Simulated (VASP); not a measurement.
# Fe (P6_3/mmc) in VASP: a series of runs

The runs below take Fe through relaxation of cell and atoms, single point, with r2SCAN.

Everything below comes from runs of VASP 6.6.1. Logs are shortened: lines on timing, memory, paths and dates and some standing lists are left out, and cuts for length are marked.

### Step 1. The cell of the first run

It takes space group P6_3/mmc (No. 194, hexagonal). The conventional cell has a = 3.668 Å, b = 3.668 Å, c = 4.232 Å, α = 90.00°, β = 90.00°, γ = 120.00°. Fe (site symmetry -6m2) has 5 Fe at 2.12 Å within 2.8 Å. Within 2.8 Å of Fe (site symmetry -6m2) lie 3 Fe at 2.12 Å.

### Step 2. Relaxation of cell and atoms, r2SCAN

The input, POSCAR:

```
Fe
1.0
    3.6675827858      0.0000000000      0.0000000000
   -1.8337913929      3.1762198630      0.0000000000
    0.0000000000      0.0000000000      4.2321003042
Fe
4
Direct
    0.0000000000      0.0000000000      0.2500000000
    0.0000000000      0.0000000000      0.7500000000
    0.3333333333      0.6666666667      0.7500000000
    0.6666666667      0.3333333333      0.2500000000
```

The input, INCAR.step1:

```
PREC = Accurate
ENCUT = 600
ISMEAR = 0
SIGMA = 0.1
LREAL = F
LASPH = T
NELM = 100
GGA = PE
ALGO = Normal
EDIFF = 1E-4
LWAVE = T
LCHARG = F
```

The input, INCAR.step2:

```
PREC = Accurate
ENCUT = 600
EDIFF = 1E-7
ISMEAR = 0
SIGMA = 0.1
LREAL = F
LASPH = T
NELM = 100
ALGO = Normal
ISIF = 3
LWAVE = F
LCHARG = F
METAGGA = R2SCAN
LMIXTAU = T
IBRION = 2
NSW = 90
EDIFFG = -0.04
ISTART = 1
```

The input, KPOINTS:

```
regular mesh
0
Gamma
  6 6 4
```

Potentials or basis: VASP PAW PBE potentials, release 64 (Fe).

Run with:

```
> cat potpaw_PBE.64/Fe/POTCAR > POTCAR
> cp INCAR.step1 INCAR
> mpirun -np 1 vasp_std > vasp.out
> cp INCAR.step2 INCAR
> mpirun -np 1 vasp_std > vasp.out
```

OUTCAR:

```text
PREC = Accurate
   ENCUT = 600
   EDIFF = 1E-7
   ISMEAR = 0
   LREAL = F
   LASPH = T
   NELM = 100
   ISIF = 3
   METAGGA = R2SCAN
   IBRION = 2
   NSW = 90
   EDIFFG = -0.04
   ISTART = 1

 ion  position               nearest neighbor table
   1  0.000  0.000  0.250-   2 2.12   2 2.12   4 2.12   4 2.12   4 2.12   3 2.99   3 2.99   3 2.99
                             3 2.99   3 2.99   3 2.99
   2  0.000  0.000  0.750-   1 2.12   1 2.12   3 2.12   3 2.12   3 2.12   4 2.99   4 2.99   4 2.99
                             4 2.99   4 2.99   4 2.99
   3  0.333  0.667  0.750-   2 2.12   2 2.12   2 2.12   1 2.99   1 2.99   4 2.99   4 2.99   4 2.99
                             4 2.99   1 2.99   1 2.99   1 2.99   1 2.99   4 2.99   4 2.99
   4  0.667  0.333  0.250-   1 2.12   1 2.12   1 2.12   3 2.99   2 2.99   2 2.99   3 2.99   3 2.99
                             3 2.99   2 2.99   2 2.99   2 2.99   2 2.99   3 2.99   3 2.99

  LATTYP: Found a hexagonal cell.
 ALAT       =     3.6675827858
 C/A-ratio  =     1.1539208660

  Lattice vectors:

 A1 = (   3.6675827858,   0.0000000000,   0.0000000000)
 A2 = (  -1.8337913929,   3.1762198630,   0.0000000000)
 A3 = (   0.0000000000,   0.0000000000,   4.2321003042)

Analysis of symmetry for initial positions (statically):
=====================================================================
 Subroutine PRICEL returns:
 Original cell was already a primitive cell.

 Routine SETGRP: Setting up the symmetry group for a
 hexagonal supercell.

 Subroutine GETGRP returns: Found 24 space group operations
 (whereof 12 operations were pure point group operations)
 out of a pool of 24 trial point group operations.

The static configuration has the point symmetry D_3d.
 The point group associated with its full space group is D_6h.

Analysis of symmetry for dynamics (positions and initial velocities):
=====================================================================
 Subroutine PRICEL returns:
 Original cell was already a primitive cell.

 Routine SETGRP: Setting up the symmetry group for a
 hexagonal supercell.

 Subroutine GETGRP returns: Found 24 space group operations
 (whereof 12 operations were pure point group operations)
 out of a pool of 24 trial point group operations.

The dynamic configuration has the point symmetry D_3d.
 The point group associated with its full space group is D_6h.

 Subroutine INISYM returns: Found 24 space group operations
 (whereof 12 operations are pure point group operations),
 and found     1 'primitive' translations

----------------------------------------------------------------------------------------
[... 85 lines left out ...]
   ISTART =      1    job   : 0-new  1-cont  2-samecut
   ICHARG =      0    charge: 1-file 2-atom 10-const
   ISPIN  =      1    spin polarized calculation?
   LNONCOLLINEAR =      F non collinear calculations
   LSORBIT =      F    spin-orbit coupling
   LASPH  =      T    aspherical Exc in radial PAW
   ENCUT  =  600.0 eV  44.10 Ry    6.64 a.u.   7.33  7.33  8.45*2*pi/ulx,y,z
   NELM   =    100;   NELMIN=  2; NELMDL=  0     # of ELM steps
   EDIFF  = 0.1E-06   stopping-criterion for ELM
   LREAL  =      F    real-space projection
   EDIFFG = -.4E-01   stopping-criterion for IOM
   NSW    =     90    number of steps for IOM
   IBRION =      2    ionic relax: 0-MD 1-quasi-New 2-CG
   NFREE  =      1    steps in history (QN), initial steepest desc. (CG)
   ISIF   =      3    stress and relaxation
   ISYM   =      2    0-nonsym 1-usesym 2-fastsym
   POTIM  = 0.5000    time-step for ionic-motion
   TEBEG  =    0.0;   TEEND  =   0.0 temperature during run
   PSTRESS=    0.0 pullay stress
   NELECT =      32.0000    total number of electrons
   NUPDOWN=      -1.0000    fix difference up-down
   EMIN   =  10.00;   EMAX   =-10.00  energy-range for DOS
   EFERMI =   0.00;   METHOD = LEGACY
   ISMEAR =     0;   SIGMA  =   0.10  broadening in eV -4-tet -1-fermi 0-gaus
   EFERMI_NEDOS =   21; number of points for ismear=-14 and -15
   IALGO  =     38    algorithm
   IMIX   =      4    mixing-type and parameters
     AMIX     =   0.40;   BMIX     =  1.00
     AMIX_MAG =   1.60;   BMIX_MAG =  1.00
  volume/ion in A,a.u.               =      12.32        83.17
  Fermi-wavevector in a.u.,A,eV,Ry     =   1.417455  2.678602 27.336544  2.009179
  Thomas-Fermi vector in A             =   2.538684
   LORBIT       =      0    0 simple, 1 ext, 2 COOP (PROOUT), +10 PAW based schemes
   METAGGA = R2SCAN    functional components
   LHFCALC =     F    Hartree Fock is set to
   AEXX    =    0.0000 exact exchange contribution
   IVDW    =     0    specifies the selected vdW correction
   LEPSILON=     F    determine dielectric tensor
   LRPA    =     F    only Hartree local field effects (RPA)
 conjugate gradient relaxation of ions
 non-spin polarized calculation
 Gauss-broadening in eV      SIGMA  =   0.10
  energy-cutoff  :      600.00
  volume of cell :       49.30
 maximum number of plane-waves:      1667
 NGX is ok and might be reduce to    30
   NGX = 15   NGY = 15   NGZ = 17

--------------------------------------- Ionic step        1  -------------------------------------------

 number of electron      32.0000017 magnetization

 Free energy of the ion-electron system (eV)
  ---------------------------------------------------
  ext. energy  EPLUGINS =         0.00000000
  ---------------------------------------------------
  free energy    TOTEN  =       -50.35225177 eV

  energy without entropy =      -50.29470370  energy(sigma->0) =      -50.32347773

------------------------ aborting loop because EDIFF is reached ----------------------------------------

  FORCE on cell =-STRESS in cart. coord.  units (eV):
  Direction    XX          YY          ZZ          XY          YZ          ZX
  --------------------------------------------------------------------------------------
  -------------------------------------------------------------------------------------
  Total       -0.1895895     -0.1895895     -0.4451982      0.0000000     -0.0000000      0.0000000
  in kB       -6.1613874     -6.1613874    -14.4683005      0.0000000     -0.0000000      0.0000000
  external PRESSURE =      -8.9303585 kB  Pullay stress =       0.0000000 kB
[... 63 lines left out ...]
--------------------------------------- Ionic step        3  -------------------------------------------

 number of electron      32.0000019 magnetization

 Free energy of the ion-electron system (eV)
  ---------------------------------------------------
  ext. energy  EPLUGINS =         0.00000000
  ---------------------------------------------------
  free energy    TOTEN  =       -50.35313822 eV

  energy without entropy =      -50.29614347  energy(sigma->0) =      -50.32464084

 E-fermi :   5.3307     XC(G=0): -13.5012

 val. band max:        5.3286983340   @ k =   0.3333  -0.0000   0.5000
 cond. band min:       5.3488171400   @ k =   0.3333  -0.0000   0.5000
 fundamental gap:      0.0201188060
 Fermi energy:         5.3307097240

 k-point     1 :       0.0000    0.0000    0.0000
  band No.  band energies     occupation
      1      -3.0885      2.00000
      2       0.7296      2.00000
      3       1.2373      2.00000
      4       1.3149      2.00000
      5       1.3149      2.00000
      6       2.6392      2.00000
[... 503 lines left out ...]
  FREE ENERGIE OF THE ION-ELECTRON SYSTEM (eV)
  ---------------------------------------------------
  free  energy   TOTEN  =       -50.3531382219 eV

  energy  without entropy=      -50.2961434673  energy(sigma->0) =      -50.32464084

 reached required accuracy - stopping structural energy minimisation
```

OUTCAR.step1:

```text
PREC = Accurate
   ENCUT = 600
   ISMEAR = 0
   LREAL = F
[... 713 lines left out ...]
      0.00000      0.00000      1.05803        -0.000000     -0.000000     -0.000000
      0.00000      0.00000      3.17408        -0.000000      0.000000     -0.000000
     -0.00000      2.11748      3.17408        -0.000000      0.000000      0.000000
      1.83379      1.05874      1.05803         0.000000     -0.000000     -0.000000
 -----------------------------------------------------------------------------------
    total drift:                                0.000000     -0.000000     -0.000000

  FREE ENERGIE OF THE ION-ELECTRON SYSTEM (eV)
  ---------------------------------------------------
  free  energy   TOTEN  =       -28.2921343529 eV

  energy  without entropy=      -28.2399218756  energy(sigma->0) =      -28.26602811
```

OSZICAR.step1:

```text
N       E                     dE             d eps       ncg     rms          rms(c)
DAV:   1     0.239085212299E+03    0.23909E+03   -0.15291E+04   840   0.224E+03
DAV:   2    -0.927970494864E+01   -0.24836E+03   -0.23935E+03   840   0.416E+02
DAV:   3    -0.307132278265E+02   -0.21434E+02   -0.19647E+02  1296   0.141E+02
DAV:   4    -0.321098646889E+02   -0.13966E+01   -0.13119E+01  1252   0.369E+01
DAV:   5    -0.322034750579E+02   -0.93610E-01   -0.82095E-01  1220   0.533E+00    0.203E+01
DAV:   6    -0.358667508869E+02   -0.36633E+01   -0.82573E+01  1320   0.134E+02    0.344E+01
DAV:   7    -0.322502765119E+02    0.36165E+01   -0.74657E+01  1452   0.157E+02    0.278E+01
DAV:   8    -0.284784940994E+02    0.37718E+01   -0.25488E+01  1396   0.759E+01    0.551E+00
DAV:   9    -0.283233614744E+02    0.15513E+00   -0.79540E-01  1176   0.146E+01    0.212E+00
DAV:  10    -0.282939454567E+02    0.29416E-01   -0.15319E-01  1252   0.489E+00    0.729E-01
DAV:  11    -0.282921553047E+02    0.17902E-02   -0.91976E-03  1272   0.110E+00    0.134E-01
DAV:  12    -0.282921343529E+02    0.20952E-04   -0.68897E-04   928   0.368E-01
   1 F= -.28292134E+02 E0= -.28266028E+02  d E =-.522125E-01
```

Run time: 2.6 min. Hardware: 1 thread of Intel Xeon 6975P-C (Granite Rapids), shared host; peak memory 0.19 GiB.

What came out:

| Quantity | Value |
| --- | --- |
| Free energy | -50.3531 eV |
| Relaxed volume | 12.26 Å³/atom |
| Relaxed cell | a = 3.663 Å, b = 3.663 Å, c = 4.220 Å, α = 90.00°, β = 90.00°, γ = 120.00° |
| Space group after relaxing (to 0.05 Å) | P6_3/mmc (No. 194) |
| Energy gained by relaxing | 0.2 meV/atom |
| Ionic steps | 3 |
| Pressure after relaxing | 0.2 GPa |

Step by step:
| step | energy change (eV) | largest force (eV/Å) | pressure (GPa) | volume (Å³) |
| --- | --- | --- | --- | --- |
| 1 | 0.0000 | 0.0000 | -0.89 | 49.30 |
| 2 | -0.0002 | 0.0000 | 1.10 | 48.81 |
| 3 | -0.0009 | 0.0000 | 0.17 | 49.04 |

Final structure:
```
Fe
1.0
     3.66305    0.00000    0.00000
    -1.83153    3.17230    0.00000
     0.00000    0.00000    4.21982
Fe
4
Cartesian
  0.0000 0.0000 1.0550
  0.0000 0.0000 3.1649
  0.0000 2.1149 3.1649
  1.8315 1.0574 1.0550
```

Levels at points of the mesh, in eV from the Fermi level:
```tsv
k point	band 12	band 13	band 14	band 15	band 16	band 17	band 18	band 19	band 20
(0.00, 0.00, 0.00)	-1.56	-1.56	-1.33	-1.33	-0.64	-0.24	0.26	0.26	0.48
(0.50, 0.00, 0.00)	-1.90	-0.81	-0.28	-0.21	0.29	0.52	0.58	0.68	0.87
(0.00, 0.00, 0.50)	-2.20	-1.14	-1.14	-1.14	-1.14	-0.29	-0.29	-0.04	-0.04
(0.50, 0.00, 0.50)	-2.57	-1.12	-1.12	0.22	0.22	0.32	0.32	0.63	0.63
```

Caveat: the k points lie up to 0.37 Å⁻¹ apart in the final cell; the bands computed are all filled at some k points, so no gap is given; the PAW data sets were made with another functional, which shifts forces and pressure a little; the run has no spin polarisation.

### Step 3. Single point, r2SCAN

This run uses another cell than the first one, of 12.28 Å³/atom, 0.997 times its volume.

The input, POSCAR:

```
Fe
1.0
    3.6714202709      0.0000000000      0.0000000000
   -1.8357101354      3.1795432225      0.0000000000
    0.0000000000      0.0000000000      4.2095415749
Fe
4
Direct
    0.0000000000      0.0000000000      0.2500000000
    0.0000000000      0.0000000000      0.7500000000
    0.3333333333      0.6666666667      0.7500000000
    0.6666666667      0.3333333333      0.2500000000
```

The input, INCAR.step1:

```
PREC = Accurate
ENCUT = 520
ISMEAR = 0
SIGMA = 0.1
LREAL = F
LASPH = T
NELM = 100
NBANDS = 24
GGA = PE
ALGO = Normal
EDIFF = 1E-4
LWAVE = T
LCHARG = F
```

The input, INCAR.step2:

```
PREC = Accurate
ENCUT = 520
EDIFF = 1E-6
ISMEAR = 0
SIGMA = 0.1
LREAL = F
LASPH = T
NELM = 100
ALGO = Normal
ISIF = 2
LWAVE = F
LCHARG = F
METAGGA = R2SCAN
LMIXTAU = T
NBANDS = 24
ISTART = 1
```

The input, KPOINTS:

```
regular mesh
0
Gamma
  15 15 12
```

Potentials or basis: VASP PAW PBE potentials, release 64 (Fe).

Run with:

```
> cat potpaw_PBE.64/Fe/POTCAR > POTCAR
> cp INCAR.step1 INCAR
> mpirun -np 1 vasp_std > vasp.out
> cp INCAR.step2 INCAR
> mpirun -np 1 vasp_std > vasp.out
```

Run time: 4.9 min. Hardware: 1 thread of Intel Xeon 6975P-C (Granite Rapids), shared host; peak memory 0.29 GiB.

It converged, with:

```yaml
Free_energy: -50.3715 eV
Pressure: -0.4 GPa
Band_gap_on_the_k_mesh: zero (band 16 reaches 5.70 eV, above the bottom of band 17 at 4.66 eV)
```

Stress tensor (GPa, compression positive):
```
-0.63  0.00  0.00
 0.00 -0.63  0.00
 0.00  0.00  0.18
```

Levels at points of the mesh, in eV from the Fermi level:
```tsv
k point	band 12	band 13	band 14	band 15	band 16	band 17	band 18	band 19	band 20	band 21
(0.00, 0.00, 0.00)	-1.53	-1.53	-1.30	-1.30	-0.64	-0.17	0.28	0.28	0.53	0.53
(0.00, 0.00, 0.50)	-2.18	-1.10	-1.10	-1.10	-1.10	-0.30	-0.30	-0.02	-0.02	-0.02
```

Caveat: the PAW data sets were made with another functional, which shifts forces and pressure a little; the run has no spin polarisation.
